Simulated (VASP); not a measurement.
Crystal: CS2.

```
S C
1.0
     3.64579   -2.99431    0.00000
     3.64579    2.99431    0.00000
     0.00000    0.00000    9.85126
S C
4 2
Direct
  0.18152 0.81848 0.88687
  0.31848 0.68152 0.38687
  0.68152 0.31848 0.61313
  0.81848 0.18152 0.11313
  0.50000 0.50000 0.50000
  0.00000 0.00000 0.00000
```

- Program: VASP 6.6.1
- Task: relaxation of cell and atoms
- Functional: PBEsol
- Potentials or basis: VASP PAW PBE potentials, release 64 (S, C)
- Cutoff: 600 eV
- k mesh: 6 × 6 × 3
- Occupations: fermi-dirac, width 0.05 eV
- Spin: no spin polarisation

At the start: pressure -0.4 GPa; volume 35.85 Å³/atom.

Task: How do energy, volume and symmetry change on relaxing?

Result: Over 25 steps the energy falls by 11.0 meV/atom and the volume is 26.57 Å³/atom (-25.9 %); space group Cmce (No. 64, to 0.1 Å) before and after.

The path:
| step | energy change (eV) | largest force (eV/Å) | pressure (GPa) | volume (Å³) |
| --- | --- | --- | --- | --- |
| 1 | 0.0000 | 0.1398 | -0.43 | 215.09 |
| 2 | 0.0135 | 0.7075 | 0.88 | 212.10 |
| 3 | -0.0016 | 0.0637 | -0.12 | 214.34 |
| 4 | -0.0030 | 0.0657 | -0.12 | 213.33 |
| 5 | -0.0071 | 0.0719 | -0.11 | 210.34 |
| 6 | -0.0154 | 0.0875 | -0.09 | 204.43 |
| 7 | -0.0317 | 0.1369 | 0.00 | 192.93 |
| 8 | -0.0567 | 0.3106 | 0.45 | 171.19 |
| 9 | 0.0504 | 0.9472 | 3.58 | 132.54 |
| 10 | -0.0483 | 0.6579 | 1.22 | 165.77 |
| 11 | -0.0464 | 0.7264 | 1.52 | 159.21 |
| 12 | -0.0466 | 0.7227 | 1.51 | 159.13 |
| 13 | -0.0470 | 0.7131 | 1.50 | 158.89 |
| 14 | -0.0478 | 0.6945 | 1.48 | 158.41 |
| 15 | -0.0493 | 0.6592 | 1.43 | 157.46 |
| 16 | -0.0516 | 0.5896 | 1.35 | 155.56 |
| 17 | -0.0532 | 0.4546 | 1.19 | 151.81 |
| 18 | -0.0545 | 0.4288 | 1.12 | 152.20 |
| 19 | -0.0580 | 0.3535 | 0.92 | 153.41 |
| 20 | -0.0631 | 0.2055 | 0.53 | 155.84 |
| 21 | -0.0657 | 0.0794 | -0.17 | 160.76 |
| 22 | -0.0659 | 0.0191 | -0.03 | 159.71 |
| 23 | -0.0659 | 0.0104 | -0.02 | 159.55 |
| 24 | -0.0652 | 0.1003 | 0.26 | 157.69 |
| 25 | -0.0659 | 0.0053 | 0.02 | 159.40 |

Final structure:
```yaml
crystal:
  lattice:
    - [3.15848, -2.76166, 0.00000]
    - [3.15848, 2.76166, 0.00000]
    - [0.00000, 0.00000, 9.13686]
  atoms:
    - { symbol: S, position: [0.19576, 0.80424, 0.87780] }
    - { symbol: S, position: [0.30424, 0.69576, 0.37780] }
    - { symbol: S, position: [0.69576, 0.30424, 0.62220] }
    - { symbol: S, position: [0.80424, 0.19576, 0.12220] }
    - { symbol: C, position: [0.50000, 0.50000, 0.50000] }
    - { symbol: C, position: [0.00000, 0.00000, 0.00000] }
```

Caveat: the volume moved by over 15 % at a fixed basis, so the end points are rough; this functional lacks dispersion, which holds the molecules together, so the pressure and a relaxed volume are unreliable; the PAW data sets were made with another functional, which shifts forces and pressure a little.

Time and hardware: the PBEsol cell relaxation behind this (6 atoms in its input) needed 17 min on one MPI rank of Intel Xeon Platinum 8488C (Sapphire Rapids). The command was `mpirun -np 1 vasp_std > vasp.out`. The host was shared with other jobs.
